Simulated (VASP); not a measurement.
# CdTe in VASP: notebook

Runs on CdTe. Level: PBE+D3(BJ). Tasks: single point.

Program: VASP 6.6.1. These are calculated values, not measurements. Logs are shortened: lines on timing, memory, paths and dates and some standing lists are left out, and cuts for length are marked.

**1. The cell of the first run**

The cell holds a slab with vacuum, 2 atoms: a = 4.599 Å, b = 4.599 Å, c = 28.000 Å, α = 90.00°, β = 90.00°, γ = 120.00°.

**2. Single point, PBE+D3(BJ)**

INCAR reads:

```
SYSTEM = CdTe
  PREC = Accurate
  ENCUT = 400
  EDIFF = 1E-6
  ISMEAR = 0
  SIGMA = 0.02
  LREAL = .FALSE.
  LASPH = .TRUE.
  NELM = 120
  ALGO = Normal
  ISIF = 2
  LWAVE = .FALSE.
  LCHARG = .FALSE.
  LDIPOL = .TRUE.
  IDIPOL = 3
  DIPOL = 0.5 0.5 0.500
  GGA = PE
  IVDW = 12
  NBANDS = 16
  GGA_COMPAT = .FALSE.
  NELMDL = -8
```

KPOINTS reads:

```
regular mesh
0
G
  9 9 1
  0 0 0
```

POSCAR reads:

```
CdTe
1.0
    4.5990000000      0.0000000000      0.0000000000
   -2.2995000000      3.9828508320      0.0000000000
    0.0000000000      0.0000000000     28.0000000000
Cd Te
1 1
Direct
    0.3333333333      0.6666666667      0.5025535714
    0.6666666667      0.3333333333      0.4974464286
```

Potentials or basis: VASP PAW PBE potentials, release 64 (Cd, Te).

Launch:

```console
$ cat potpaw_PBE.64/Cd/POTCAR potpaw_PBE.64/Te/POTCAR > POTCAR
$ mpirun -np 1 vasp_std > vasp.out
```

OUTCAR:

```text
SYSTEM = CdTe
   PREC = Accurate
   ENCUT = 400
   EDIFF = 1E-6
   ISMEAR = 0
   LREAL = .FALSE.
   LASPH = .TRUE.
   NELM = 120
   ISIF = 2
   GGA = PE
   IVDW = 12
   NELMDL = -8
 IVDW          = 12

 ion  position               nearest neighbor table
   1  0.333  0.667  0.503-   2 2.66   2 2.66   2 2.66
   2  0.667  0.333  0.497-   1 2.66   1 2.66   1 2.66

  LATTYP: Found a hexagonal cell.
 ALAT       =     4.5990000000
 C/A-ratio  =     6.0882800609

  Lattice vectors:

 A1 = (   4.5990000000,   0.0000000000,   0.0000000000)
 A2 = (  -2.2995000000,   3.9828508320,   0.0000000000)
 A3 = (   0.0000000000,   0.0000000000,  28.0000000000)

Analysis of symmetry for initial positions (statically):
=====================================================================
 Subroutine PRICEL returns:
 Original cell was already a primitive cell.

 Routine SETGRP: Setting up the symmetry group for a
 hexagonal supercell.

 Subroutine GETGRP returns: Found  6 space group operations
 (whereof  6 operations were pure point group operations)
 out of a pool of 24 trial point group operations.

The static configuration has the point symmetry C_3v.

Analysis of symmetry for dynamics (positions and initial velocities):
=====================================================================
 Subroutine PRICEL returns:
 Original cell was already a primitive cell.

 Routine SETGRP: Setting up the symmetry group for a
 hexagonal supercell.

 Subroutine GETGRP returns: Found  6 space group operations
 (whereof  6 operations were pure point group operations)
 out of a pool of 24 trial point group operations.

The dynamic configuration has the point symmetry C_3v.

 Subroutine INISYM returns: Found  6 space group operations
 (whereof  6 operations are pure point group operations),
 and found     1 'primitive' translations

----------------------------------------------------------------------------------------

                                     Primitive cell

  volume of cell :     512.8797

  direct lattice vectors                    reciprocal lattice vectors
     4.599000000  0.000000000  0.000000000     0.217438574  0.125538219  0.000000000
    -2.299500000  3.982850832  0.000000000     0.000000000  0.251076438  0.000000000
     0.000000000  0.000000000 28.000000000     0.000000000  0.000000000  0.035714286

  length of vectors
     4.599000000  4.599000000 28.000000000     0.251076438  0.251076438  0.035714286

  position of ions in fractional coordinates (direct lattice)
     0.333333333  0.666666667  0.502553571
     0.666666667  0.333333333  0.497446429

  ion indices of the primitive-cell ions
   primitive index   ion index
                 1           1
                 2           2

----------------------------------------------------------------------------------------

 KPOINTS: regular mesh

Automatic generation of k-mesh.
 Grid dimensions read from file:
 generate k-points for:    9    9    1

 Generating k-lattice:

  Cartesian coordinates                     Fractional coordinates (reciprocal lattice)
     0.024159842  0.013948691  0.000000000     0.111111111  0.000000000  0.000000000
     0.000000000  0.027897382  0.000000000     0.000000000  0.111111111  0.000000000
     0.000000000  0.000000000  0.035714286     0.000000000  0.000000000  1.000000000

  Length of vectors
     0.027897382  0.027897382  0.035714286

  Shift w.r.t. Gamma in fractional coordinates (k-lattice)
     0.000000000  0.000000000  0.000000000

 Subroutine IBZKPT returns following result:
 ===========================================

 Found     12 irreducible k-points:

 Following reciprocal coordinates:
            Coordinates               Weight
  0.000000  0.000000  0.000000      1.000000
  0.111111  0.000000  0.000000      6.000000
  0.222222 -0.000000  0.000000      6.000000
  0.333333  0.000000  0.000000      6.000000
  0.444444 -0.000000  0.000000      6.000000
  0.111111  0.111111  0.000000      6.000000
  0.222222  0.111111  0.000000     12.000000
  0.333333  0.111111  0.000000     12.000000
  0.444444  0.111111  0.000000      6.000000
  0.222222  0.222222  0.000000      6.000000
  0.333333  0.222222  0.000000     12.000000
  0.333333  0.333333  0.000000      2.000000
   k-points           NKPTS =     12   k-points in BZ     NKDIM =     12   number of bands    NBANDS=     16
   number of dos      NEDOS =    301   number of ions     NIONS =      2
   total plane-waves  NPLWV = 172800
   dimension x,y,z NGX =    30 NGY =   30 NGZ =  192
   dimension x,y,z NGXF=    60 NGYF=   60 NGZF=  384
   ions per type =               1   1
   NGX,Y,Z   is equivalent  to a cutoff of  10.84, 10.84, 11.40 a.u.
   NGXF,Y,Z  is equivalent  to a cutoff of  21.69, 21.69, 22.80 a.u.
 SYSTEM =  CdTe
   PREC   = accura    normal or accurate (medium, high low for compatibility)
   ISTART =      0    job   : 0-new  1-cont  2-samecut
   ICHARG =      2    charge: 1-file 2-atom 10-const
   ISPIN  =      1    spin polarized calculation?
   LNONCOLLINEAR =      F non collinear calculations
   LSORBIT =      F    spin-orbit coupling
   LASPH  =      T    aspherical Exc in radial PAW
   ENCUT  =  400.0 eV  29.40 Ry    5.42 a.u.   7.50  7.50 45.66*2*pi/ulx,y,z
   NELM   =    120;   NELMIN=  2; NELMDL= -8     # of ELM steps
   EDIFF  = 0.1E-05   stopping-criterion for ELM
   LREAL  =      F    real-space projection
   EDIFFG = 0.1E-04   stopping-criterion for IOM
   NSW    =      0    number of steps for IOM
   IBRION =     -1    ionic relax: 0-MD 1-quasi-New 2-CG
   NFREE  =      0    steps in history (QN), initial steepest desc. (CG)
   ISIF   =      2    stress and relaxation
   ISYM   =      2    0-nonsym 1-usesym 2-fastsym
   POTIM  = 0.5000    time-step for ionic-motion
   TEBEG  =    0.0;   TEEND  =   0.0 temperature during run
   PSTRESS=    0.0 pullay stress
   NELECT =      18.0000    total number of electrons
   NUPDOWN=      -1.0000    fix difference up-down
   EMIN   =  10.00;   EMAX   =-10.00  energy-range for DOS
   EFERMI =   0.00;   METHOD = LEGACY
   ISMEAR =     0;   SIGMA  =   0.02  broadening in eV -4-tet -1-fermi 0-gaus
   EFERMI_NEDOS =   21; number of points for ismear=-14 and -15
   IALGO  =     38    algorithm
   IMIX   =      4    mixing-type and parameters
     AMIX     =   0.40;   BMIX     =  1.00
     AMIX_MAG =   1.60;   BMIX_MAG =  1.00
  volume/ion in A,a.u.               =     256.44      1730.54
  Fermi-wavevector in a.u.,A,eV,Ry     =   0.535995  1.012883  3.908822  0.287290
  Thomas-Fermi vector in A             =   1.561112
   LORBIT       =      0    0 simple, 1 ext, 2 COOP (PROOUT), +10 PAW based schemes
   GGA     = PE    functional components
   LHFCALC =     F    Hartree Fock is set to
   AEXX    =    0.0000 exact exchange contribution
   IVDW    =    12    specifies the selected vdW correction
   LEPSILON=     F    determine dielectric tensor
   LRPA    =     F    only Hartree local field effects (RPA)
 non-spin polarized calculation
 Gauss-broadening in eV      SIGMA  =   0.02
  energy-cutoff  :      400.00
  volume of cell :      512.88
 maximum number of plane-waves:      9395
 NGX is ok and might be reduce to    30
   NGX = 15   NGY = 15   NGZ = 91

 dipolmoment           0.000000      0.000000      0.000000 electrons x Angstroem

 number of electron      17.9999996 magnetization

 dipolmoment           0.000000      0.000000     -0.021548 electrons x Angstroem

 Free energy of the ion-electron system (eV)
  ---------------------------------------------------
  ext. energy  EPLUGINS =         0.00000000
  ---------------------------------------------------
  free energy    TOTEN  =        -4.20649139 eV

  energy without entropy =       -4.20649139  energy(sigma->0) =       -4.20649139

 E-fermi :  -4.4177     XC(G=0):  -1.5339

 val. band max:       -4.5063566972   @ k =   0.0000   0.0000   0.0000
 cond. band min:      -3.2151700471   @ k =   0.0000   0.0000   0.0000
 fundamental gap:      1.2911866501
 Fermi energy:        -4.4177434168

 k-point     1 :       0.0000    0.0000    0.0000
  band No.  band energies     occupation
      1     -15.2336      2.00000
      2     -12.7959      2.00000
      3     -12.7959      2.00000
      4     -12.3799      2.00000
      5     -12.3799      2.00000
      6     -12.0739      2.00000
[... 8 lines left out ...]
     15       0.9943      0.00000
     16       1.3288      0.00000

 k-point     2 :       0.1111    0.0000    0.0000
  band No.  band energies     occupation
      1     -15.1910      2.00000
      2     -12.7776      2.00000
      3     -12.7753      2.00000
      4     -12.3876      2.00000
      5     -12.3806      2.00000
      6     -12.0636      2.00000
[... 8 lines left out ...]
     15       1.2950      0.00000
     16       1.3849      0.00000

 k-point     3 :       0.2222   -0.0000    0.0000
  band No.  band energies     occupation
      1     -15.0827      2.00000
      2     -12.7217      2.00000
      3     -12.7174      2.00000
      4     -12.4064      2.00000
      5     -12.3825      2.00000
      6     -12.0317      2.00000
[... 8 lines left out ...]
     15       1.5654      0.00000
     16       2.0608      0.00000

 k-point     4 :       0.3333    0.0000    0.0000
  band No.  band energies     occupation
      1     -14.9602      2.00000
      2     -12.6580      2.00000
      3     -12.6204      2.00000
      4     -12.4270      2.00000
      5     -12.3845      2.00000
      6     -11.9750      2.00000
[... 8 lines left out ...]
     15       2.4324      0.00000
     16       2.5436      0.00000

 k-point     5 :       0.4444   -0.0000    0.0000
  band No.  band energies     occupation
      1     -14.8816      2.00000
      2     -12.6148      2.00000
      3     -12.5397      2.00000
      4     -12.4397      2.00000
      5     -12.3859      2.00000
      6     -11.9106      2.00000
[... 8 lines left out ...]
     15       2.8686      0.00000
     16       3.1639      0.00000

 k-point     6 :       0.1111    0.1111    0.0000
  band No.  band energies     occupation
      1     -15.1155      2.00000
      2     -12.7492      2.00000
      3     -12.7272      2.00000
      4     -12.4004      2.00000
      5     -12.3824      2.00000
      6     -12.0422      2.00000
[... 8 lines left out ...]
     15       1.4871      0.00000
     16       1.9711      0.00000

 k-point     7 :       0.2222    0.1111    0.0000
  band No.  band energies     occupation
      1     -14.9999      2.00000
      2     -12.6949      2.00000
      3     -12.6435      2.00000
      4     -12.4191      2.00000
      5     -12.3852      2.00000
      6     -11.9941      2.00000
[... 8 lines left out ...]
     15       1.8663      0.00000
     16       2.3353      0.00000

 k-point     8 :       0.3333    0.1111    0.0000
  band No.  band energies     occupation
      1     -14.8995      2.00000
      2     -12.6349      2.00000
      3     -12.5613      2.00000
      4     -12.4348      2.00000
      5     -12.3879      2.00000
      6     -11.9192      2.00000
[... 8 lines left out ...]
     15       2.5796      0.00000
     16       2.7935      0.00000

 k-point     9 :       0.4444    0.1111    0.0000
  band No.  band energies     occupation
      1     -14.8606      2.00000
      2     -12.6079      2.00000
      3     -12.5281      2.00000
      4     -12.4405      2.00000
      5     -12.3891      2.00000
      6     -11.8728      2.00000
[... 8 lines left out ...]
     15       3.2731      0.00000
     16       3.3954      0.00000

 k-point    10 :       0.2222    0.2222    0.0000
  band No.  band energies     occupation
      1     -14.9065      2.00000
      2     -12.6505      2.00000
      3     -12.5676      2.00000
      4     -12.4314      2.00000
      5     -12.3904      2.00000
      6     -11.9173      2.00000
[... 8 lines left out ...]
     15       2.3996      0.00000
     16       2.5831      0.00000

 k-point    11 :       0.3333    0.2222    0.0000
  band No.  band energies     occupation
      1     -14.8465      2.00000
      2     -12.6045      2.00000
      3     -12.5370      2.00000
      4     -12.4382      2.00000
      5     -12.3947      2.00000
      6     -11.8320      2.00000
[... 8 lines left out ...]
     15       3.1092      0.00000
     16       3.2355      0.00000

 k-point    12 :       0.3333    0.3333    0.0000
  band No.  band energies     occupation
      1     -14.8257      2.00000
      2     -12.5773      2.00000
      3     -12.5481      2.00000
      4     -12.4384      2.00000
      5     -12.3986      2.00000
      6     -11.7856      2.00000
[... 8 lines left out ...]
     15       3.0379      0.00000
     16       3.4817      0.00000

------------------------ aborting loop because EDIFF is reached ----------------------------------------

 vacuum level on the upper side and lower side of the slab       (xc-potential included)        -0.111         0.096

 Edisp (eV)   -0.31723

 E8    (eV) :    -0.1525

  FORCE on cell =-STRESS in cart. coord.  units (eV):
  Direction    XX          YY          ZZ          XY          YZ          ZX
  --------------------------------------------------------------------------------------
  -------------------------------------------------------------------------------------
  Total       2.15202     2.15202    -0.11410    -0.00000    -0.00000    -0.00000
  in kB       6.72268     6.72268    -0.35642    -0.00000    -0.00000    -0.00000
  external pressure =        4.36 kB  Pullay stress =        0.00 kB

 VOLUME and BASIS-vectors are now :
 -----------------------------------------------------------------------------
  energy-cutoff  :      400.00
  volume of cell :      512.88
      direct lattice vectors                 reciprocal lattice vectors
     4.599000000  0.000000000  0.000000000     0.217438574  0.125538219  0.000000000
    -2.299500000  3.982850832  0.000000000     0.000000000  0.251076438  0.000000000
     0.000000000  0.000000000 28.000000000     0.000000000  0.000000000  0.035714286

 POSITION                                       TOTAL-FORCE (eV/Angst)
 -----------------------------------------------------------------------------------
     -0.00000      2.65523     14.07150        -0.000000      0.000000      0.120565
      2.29950      1.32762     13.92850         0.000000     -0.000000     -0.120565
 -----------------------------------------------------------------------------------
    total drift:                               -0.000000      0.000000     -0.000251

  FREE ENERGIE OF THE ION-ELECTRON SYSTEM (eV)
  ---------------------------------------------------
  free  energy   TOTEN  =        -4.5237168115 eV

  energy  without entropy=       -4.5237168115  energy(sigma->0) =       -4.52371681

 vacuum level on the upper side and lower side of the slab         0.873         1.084
```

Run time: 2.2 min. Hardware: 1 thread of Intel Xeon 8481C, shared host; peak memory 0.44 GiB.

Results:

- Free energy: -4.5237 eV
- Largest force: 0.121 eV/Å
- Band gap on the k mesh: 1.29 eV
- Dispersion energy per atom: -0.159 eV

Forces on the atoms (eV/Å):
```
Cd   0.000  0.000  0.121
Te   0.000  0.000 -0.121
```

Levels at points of the mesh, in eV from the valence-band top:
```tsv
k point	band 5	band 6	band 7	band 8	band 9	band 10	band 11	band 12	band 13	band 14
(0.00, 0.00, 0.00)	-7.87	-7.57	-1.25	0.00	0.00	1.29	4.65	5.13	5.42	5.42
```

Caveat: spin-orbit coupling is left out, which moves the levels of the heavy elements.

[end of part 1 of 2]
